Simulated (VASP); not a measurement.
# VN in VASP: single point with PBEsol

Aim: the single point of VN with PBEsol.

All numbers are computed with VASP 6.6.1; they aren't measurements. Logs are shortened: lines on timing, memory, paths and dates and some standing lists are left out, and cuts for length are marked.

### Step 1. The cell of the first run

The cell holds a slab with vacuum, 10 atoms: a = 2.880 Å, b = 2.880 Å, c = 17.582 Å, α = 90.00°, β = 90.00°, γ = 120.00°.

### Step 2. Single point, PBEsol

File INCAR:

```
PREC     = Accurate       # precision mode
ENCUT    = 520            # plane-wave cutoff, eV
EDIFF    = 1E-6           # SCF threshold, eV
ISMEAR   = 0              # smearing method
SIGMA    = 0.1            # smearing width, eV
LREAL    = F              # projectors in reciprocal space
LASPH    = T              # aspherical terms in the spheres
NELM     = 60             # most SCF steps
ALGO     = Normal         # electronic algorithm
ISIF     = 2              # what is computed and relaxed
LWAVE    = F              # write WAVECAR
LCHARG   = F              # write CHGCAR
LDIPOL   = T            
IDIPOL   = 3            
DIPOL    = 0.5 0.5 0.500
GGA      = PS             # functional
NBANDS   = 56             # bands
```

File KPOINTS:

```
regular mesh
0
Gamma
  12 12 1
```

File POSCAR:

```
VN
1.0
    2.8799338781      0.0000000000      0.0000000000
   -1.4399669391      2.4940958997      0.0000000000
    0.0000000000      0.0000000000     17.5815527416
N V
5 5
Direct
    0.3333333333      0.6666666667      0.1990722919
    0.0000000000      0.0000000000      0.3328179400
    0.6666666667      0.3333333333      0.4665635880
    0.3333333333      0.6666666667      0.6003092360
    0.0000000000      0.0000000000      0.7340548841
    0.6666666667      0.3333333333      0.2659451159
    0.3333333333      0.6666666667      0.3996907640
    0.0000000000      0.0000000000      0.5334364120
    0.6666666667      0.3333333333      0.6671820600
    0.3333333333      0.6666666667      0.8009277081
```

Potentials or basis: VASP PAW PBE potentials, release 64 (N, V_sv).

Command:

```bash
$ cat potpaw_PBE.64/N/POTCAR potpaw_PBE.64/V_sv/POTCAR > POTCAR
$ mpirun -np 1 vasp_std > vasp.out
```

OUTCAR:

```text
PREC = Accurate
   ENCUT = 520
   EDIFF = 1E-6
   ISMEAR = 0
   LREAL = F
   LASPH = T
   NELM = 60
   ISIF = 2
   GGA = PS

 ion  position               nearest neighbor table
   1  0.333  0.667  0.199-   6 2.04   6 2.04   6 2.04
   2  0.000  0.000  0.333-   7 2.04   7 2.04   7 2.04   6 2.04   6 2.04   6 2.04
   3  0.667  0.333  0.467-   7 2.04   8 2.04   7 2.04   8 2.04   8 2.04   7 2.04
   4  0.333  0.667  0.600-   9 2.04   8 2.04   9 2.04   8 2.04   8 2.04   9 2.04
   5  0.000  0.000  0.734-  10 2.04  10 2.04  10 2.04   9 2.04   9 2.04   9 2.04
   6  0.667  0.333  0.266-   1 2.04   1 2.04   1 2.04   2 2.04   2 2.04   2 2.04   7 2.88   7 2.88
                             7 2.88
   7  0.333  0.667  0.400-   3 2.04   2 2.04   3 2.04   2 2.04   2 2.04   3 2.04   8 2.88   8 2.88
                             8 2.88   6 2.88   6 2.88   6 2.88
   8  0.000  0.000  0.533-   3 2.04   4 2.04   3 2.04   4 2.04   3 2.04   4 2.04   7 2.88   9 2.88
                             9 2.88   7 2.88   7 2.88   9 2.88
   9  0.667  0.333  0.667-   4 2.04   4 2.04   4 2.04   5 2.04   5 2.04   5 2.04   8 2.88   8 2.88
                             8 2.88  10 2.88  10 2.88  10 2.88
  10  0.333  0.667  0.801-   5 2.04   5 2.04   5 2.04   9 2.88   9 2.88   9 2.88

  LATTYP: Found a hexagonal cell.
 ALAT       =     2.8799338781
 C/A-ratio  =     6.1048459742

  Lattice vectors:

 A1 = (   2.8799338781,   0.0000000000,   0.0000000000)
 A2 = (  -1.4399669391,   2.4940958997,   0.0000000000)
 A3 = (   0.0000000000,   0.0000000000,  17.5815527416)

Analysis of symmetry for initial positions (statically):
=====================================================================
 Subroutine PRICEL returns:
 Original cell was already a primitive cell.

 Routine SETGRP: Setting up the symmetry group for a
 hexagonal supercell.

 Subroutine GETGRP returns: Found  6 space group operations
 (whereof  6 operations were pure point group operations)
 out of a pool of 24 trial point group operations.

The static configuration has the point symmetry C_3v.

Analysis of symmetry for dynamics (positions and initial velocities):
=====================================================================
 Subroutine PRICEL returns:
 Original cell was already a primitive cell.

 Routine SETGRP: Setting up the symmetry group for a
 hexagonal supercell.

 Subroutine GETGRP returns: Found  6 space group operations
 (whereof  6 operations were pure point group operations)
 out of a pool of 24 trial point group operations.

The dynamic configuration has the point symmetry C_3v.

 Subroutine INISYM returns: Found  6 space group operations
 (whereof  6 operations are pure point group operations),
 and found     1 'primitive' translations

----------------------------------------------------------------------------------------

                                     Primitive cell

  volume of cell :     126.2853

  direct lattice vectors                    reciprocal lattice vectors
     2.879933878  0.000000000  0.000000000     0.347230194  0.200473446  0.000000000
    -1.439966939  2.494095900  0.000000000     0.000000000  0.400946892  0.000000000
     0.000000000  0.000000000 17.581552742     0.000000000  0.000000000  0.056877798

  length of vectors
     2.879933878  2.879933878 17.581552742     0.400946892  0.400946892  0.056877798

  position of ions in fractional coordinates (direct lattice)
     0.333333333  0.666666667  0.199072292
     0.000000000  0.000000000  0.332817940
     0.666666667  0.333333333  0.466563588
     0.333333333  0.666666667  0.600309236
     0.000000000  0.000000000  0.734054884
     0.666666667  0.333333333  0.265945116
     0.333333333  0.666666667  0.399690764
     0.000000000  0.000000000  0.533436412
     0.666666667  0.333333333  0.667182060
     0.333333333  0.666666667  0.800927708

  ion indices of the primitive-cell ions
   primitive index   ion index
                 1           1
                 2           2
                 3           3
                 4           4
                 5           5
                 6           6
                 7           7
                 8           8
                 9           9
                10          10

----------------------------------------------------------------------------------------

 KPOINTS: regular mesh

Automatic generation of k-mesh.
 Grid dimensions read from file:
 generate k-points for:   12   12    1

 Generating k-lattice:

  Cartesian coordinates                     Fractional coordinates (reciprocal lattice)
     0.028935850  0.016706121  0.000000000     0.083333333 -0.000000000  0.000000000
     0.000000000  0.033412241  0.000000000     0.000000000  0.083333333  0.000000000
     0.000000000  0.000000000  0.056877798     0.000000000  0.000000000  1.000000000

  Length of vectors
     0.033412241  0.033412241  0.056877798

  Shift w.r.t. Gamma in fractional coordinates (k-lattice)
     0.000000000  0.000000000  0.000000000

 Subroutine IBZKPT returns following result:
 ===========================================

 Found     19 irreducible k-points:

 Following reciprocal coordinates:
            Coordinates               Weight
  0.000000  0.000000  0.000000      1.000000
  0.083333  0.000000  0.000000      6.000000
  0.166667  0.000000  0.000000      6.000000
  0.250000  0.000000  0.000000      6.000000
  0.333333  0.000000  0.000000      6.000000
  0.416667  0.000000  0.000000      6.000000
[... 11 lines left out ...]
  0.333333  0.250000  0.000000     12.000000
  0.333333  0.333333  0.000000      2.000000
   k-points           NKPTS =     19   k-points in BZ     NKDIM =     19   number of bands    NBANDS=     56
   number of dos      NEDOS =    301   number of ions     NIONS =     10
   total plane-waves  NPLWV =  80640
   dimension x,y,z NGX =    24 NGY =   24 NGZ =  140
   dimension x,y,z NGXF=    48 NGYF=   48 NGZF=  280
   ions per type =               5   5
   NGX,Y,Z   is equivalent  to a cutoff of  13.85, 13.85, 13.24 a.u.
   NGXF,Y,Z  is equivalent  to a cutoff of  27.71, 27.71, 26.48 a.u.
 SYSTEM =  unknown system
   PREC   = accura    normal or accurate (medium, high low for compatibility)
   ISTART =      0    job   : 0-new  1-cont  2-samecut
   ICHARG =      2    charge: 1-file 2-atom 10-const
   ISPIN  =      1    spin polarized calculation?
   LNONCOLLINEAR =      F non collinear calculations
   LSORBIT =      F    spin-orbit coupling
   LASPH  =      T    aspherical Exc in radial PAW
   ENCUT  =  520.0 eV  38.22 Ry    6.18 a.u.   5.35  5.35 32.69*2*pi/ulx,y,z
   NELM   =     60;   NELMIN=  2; NELMDL= -5     # of ELM steps
   EDIFF  = 0.1E-05   stopping-criterion for ELM
   LREAL  =      F    real-space projection
   EDIFFG = 0.1E-04   stopping-criterion for IOM
   NSW    =      0    number of steps for IOM
   IBRION =     -1    ionic relax: 0-MD 1-quasi-New 2-CG
   NFREE  =      0    steps in history (QN), initial steepest desc. (CG)
   ISIF   =      2    stress and relaxation
   ISYM   =      2    0-nonsym 1-usesym 2-fastsym
   POTIM  = 0.5000    time-step for ionic-motion
   TEBEG  =    0.0;   TEEND  =   0.0 temperature during run
   PSTRESS=    0.0 pullay stress
   NELECT =      90.0000    total number of electrons
   NUPDOWN=      -1.0000    fix difference up-down
   EMIN   =  10.00;   EMAX   =-10.00  energy-range for DOS
   EFERMI =   0.00;   METHOD = LEGACY
   ISMEAR =     0;   SIGMA  =   0.10  broadening in eV -4-tet -1-fermi 0-gaus
   EFERMI_NEDOS =   21; number of points for ismear=-14 and -15
   IALGO  =     38    algorithm
   IMIX   =      4    mixing-type and parameters
     AMIX     =   0.40;   BMIX     =  1.00
     AMIX_MAG =   1.60;   BMIX_MAG =  1.00
  volume/ion in A,a.u.               =      12.63        85.22
  Fermi-wavevector in a.u.,A,eV,Ry     =   1.462305  2.763356 29.093836  2.138337
  Thomas-Fermi vector in A             =   2.578534
   LORBIT       =      0    0 simple, 1 ext, 2 COOP (PROOUT), +10 PAW based schemes
   GGA     = PS    functional components
   LHFCALC =     F    Hartree Fock is set to
   AEXX    =    0.0000 exact exchange contribution
   IVDW    =     0    specifies the selected vdW correction
   LEPSILON=     F    determine dielectric tensor
   LRPA    =     F    only Hartree local field effects (RPA)
 non-spin polarized calculation
 Gauss-broadening in eV      SIGMA  =   0.10
  energy-cutoff  :      520.00
  volume of cell :      126.29
 maximum number of plane-waves:      3449
 NGX is ok and might be reduce to    24
   NGX = 11   NGY = 11   NGZ = 65

 dipolmoment           0.000000      0.000000      0.017010 electrons x Angstroem

 number of electron      90.0000020 magnetization

 dipolmoment           0.000000      0.000000     -0.102122 electrons x Angstroem

 Free energy of the ion-electron system (eV)
  ---------------------------------------------------
  ext. energy  EPLUGINS =         0.00000000
  ---------------------------------------------------
  free energy    TOTEN  =       -99.17393060 eV

  energy without entropy =      -99.13584111  energy(sigma->0) =      -99.15488585

 E-fermi :   6.1203     XC(G=0): -10.5038

 val. band max:        6.1077735336   @ k =   0.2500   0.0000   0.0000
 cond. band min:       6.1230817094   @ k =   0.0833   0.0833   0.0000
 fundamental gap:      0.0153081758
 Fermi energy:         6.1203115269

 k-point     1 :       0.0000    0.0000    0.0000
  band No.  band energies     occupation
      1     -59.1316      2.00000
      2     -58.9949      2.00000
      3     -58.9421      2.00000
      4     -58.9031      2.00000
      5     -58.3232      2.00000
      6     -33.3106      2.00000
[... 48 lines left out ...]
     55       6.8996      0.00000
     56       6.8996      0.00000

 k-point     2 :       0.0833    0.0000    0.0000
  band No.  band energies     occupation
      1     -59.1274      2.00000
      2     -58.9902      2.00000
      3     -58.9386      2.00000
      4     -58.8999      2.00000
      5     -58.3197      2.00000
      6     -33.2994      2.00000
[... 48 lines left out ...]
     55       6.9518      0.00000
     56       7.0737      0.00000

 k-point     3 :       0.1667    0.0000    0.0000
  band No.  band energies     occupation
      1     -59.1162      2.00000
      2     -58.9774      2.00000
      3     -58.9292      2.00000
      4     -58.8909      2.00000
      5     -58.3100      2.00000
      6     -33.2691      2.00000
[... 877 lines left out ...]
 k-point    18 :       0.3333    0.2500    0.0000
  band No.  band energies     occupation
      1     -59.0644      2.00000
      2     -58.9145      2.00000
      3     -58.8894      2.00000
      4     -58.8494      2.00000
      5     -58.2655      2.00000
      6     -33.2830      2.00000
[... 48 lines left out ...]
     55       7.7607      0.00000
     56       7.8749      0.00000

 k-point    19 :       0.3333    0.3333    0.0000
  band No.  band energies     occupation
      1     -59.0623      2.00000
      2     -58.9117      2.00000
      3     -58.8881      2.00000
      4     -58.8478      2.00000
      5     -58.2637      2.00000
      6     -33.2297      2.00000
[... 48 lines left out ...]
     55       7.8054      0.00000
     56       7.8976      0.00000

------------------------ aborting loop because EDIFF is reached ----------------------------------------

 vacuum level on the upper side and lower side of the slab       (xc-potential included)        -2.802        -0.047

  FORCE on cell =-STRESS in cart. coord.  units (eV):
  Direction    XX          YY          ZZ          XY          YZ          ZX
  --------------------------------------------------------------------------------------
  -------------------------------------------------------------------------------------
  Total       -4.8029907     -4.8029907     -5.7796192      0.0000000      0.0000000      0.0000000
  in kB      -60.9353670    -60.9353670    -73.3258182      0.0000000      0.0000000      0.0000000
  external PRESSURE =     -65.0655174 kB  Pullay stress =       0.0000000 kB

 VOLUME and BASIS-vectors are now :
 -----------------------------------------------------------------------------
  energy-cutoff  :      520.00
  volume of cell :      126.29
      direct lattice vectors                 reciprocal lattice vectors
     2.879933878  0.000000000  0.000000000     0.347230194  0.200473446  0.000000000
    -1.439966939  2.494095900  0.000000000     0.000000000  0.400946892  0.000000000
     0.000000000  0.000000000 17.581552742     0.000000000  0.000000000  0.056877798

 POSITION                                       TOTAL-FORCE (eV/Angst)
 -----------------------------------------------------------------------------------
     -0.00000      1.66273      3.50000        -0.000000      0.000000      3.788758
      0.00000      0.00000      5.85146         0.000000     -0.000000      0.451481
      1.43997      0.83137      8.20291         0.000000      0.000000      0.239951
     -0.00000      1.66273     10.55437        -0.000000     -0.000000      0.253064
      0.00000      0.00000     12.90582        -0.000000      0.000000      1.752587
      1.43997      0.83137      4.67573        -0.000000      0.000000     -4.217142
     -0.00000      1.66273      7.02718         0.000000     -0.000000     -0.387513
      0.00000      0.00000      9.37864         0.000000     -0.000000     -0.058916
      1.43997      0.83137     11.73010         0.000000     -0.000000      0.105378
     -0.00000      1.66273     14.08155        -0.000000     -0.000000     -1.927648
 -----------------------------------------------------------------------------------
    total drift:                                0.000000     -0.000000     -0.007421

  FREE ENERGIE OF THE ION-ELECTRON SYSTEM (eV)
  ---------------------------------------------------
  free  energy   TOTEN  =       -99.1739305968 eV

  energy  without entropy=      -99.1358411070  energy(sigma->0) =      -99.15488585

 vacuum level on the upper side and lower side of the slab         9.433        12.271
```

Wall time 2.7 min (1 thread of Intel Xeon Platinum 8559C (Emerald Rapids), shared host); peak memory 0.32 GiB.

What came out:

```yaml
Free_energy: -99.1739 eV
Largest_force: 4.217 eV/Å
Band_gap_on_the_k_mesh: zero (band 45 reaches 6.49 eV, above the bottom of band 46 at 5.53 eV)
```

Forces in eV/Å, atoms in the order of the input:
```
N    0.000  0.000  3.789
N    0.000  0.000  0.451
N    0.000  0.000  0.240
N    0.000  0.000  0.253
N    0.000  0.000  1.753
V    0.000  0.000 -4.217
V    0.000  0.000 -0.388
V    0.000  0.000 -0.059
V    0.000  0.000  0.105
V    0.000  0.000 -1.928
```

Caveat: the PAW data sets were made with another functional, which shifts forces and pressure a little; the run has no spin polarisation. With open d or f shells a metallic result of PBEsol can be an artefact of self-interaction; +U or a hybrid may open a gap.
